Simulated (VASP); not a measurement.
## MgMoH4: single point with PBE

The system is MgMoH4.

```xyz
6
Lattice="3.1510 0.0000 0.0000 0.0000 3.1510 0.0000 0.0000 0.0000 4.4882" Properties=species:S:1:pos:R:3 pbc="T T T"
Mg    1.5755    1.5755    2.2441
H     1.5755    0.0000    1.0201
H     0.0000    1.5755    3.4681
H     1.5755    0.0000    3.4681
H     0.0000    1.5755    1.0201
Mo    0.0000    0.0000    0.0000
```

```
Program             : VASP 6.6.1
Task                : single point
Functional          : PBE
Potentials or basis : VASP PAW PBE potentials, release 64 (Mg, H, Mo_sv)
Cutoff              : 520 eV
k mesh              : 12 × 12 × 8
Occupations         : gaussian, width 0.1 eV
Spin                : no spin polarisation
```

```yaml
Pressure: 3.5 GPa
Largest_force: 0.011 eV/Å
Band_gap_on_the_k_mesh: zero (bands 10 and 11 overlap by 0.78 eV)
```

Forces in eV/Å, atoms in the order of the input:
```
Mg   0.000  0.000  0.000
H    0.000  0.000  0.011
H    0.000  0.000 -0.011
H    0.000  0.000 -0.011
H    0.000  0.000  0.011
Mo   0.000  0.000  0.000
```

Stress tensor (GPa, compression positive):
```
3.56 0.00 0.00
0.00 3.56 0.00
0.00 0.00 3.47
```

Levels at points of the mesh, in eV from the Fermi level:
```tsv
k point	band 7	band 8	band 9	band 10	band 11	band 12	band 13	band 14
(0.00, 0.00, 0.00)	-5.84	-3.39	-0.25	-0.25	0.15	1.24	4.15	4.53
(0.50, 0.00, 0.00)	-6.63	-3.20	-2.52	-0.45	0.13	2.52	3.68	6.26
(0.50, 0.50, 0.00)	-5.76	-5.76	-4.12	-1.70	1.93	4.66	4.66	4.68
(0.00, 0.00, 0.50)	-6.36	-1.53	-1.35	-0.50	-0.50	1.25	4.87	7.15
(0.50, 0.00, 0.50)	-5.76	-5.71	-0.76	-0.42	-0.07	2.76	2.83	5.92
(0.50, 0.50, 0.50)	-4.42	-4.42	-3.78	0.18	1.78	1.82	1.94	3.80
```

Wall time 45 s on 1 thread of Intel(R) Xeon(R) Platinum 8488C (Sapphire Rapids), on a shared host, peak memory 0.25 GiB.

Caveat: the cell stands under pressure.
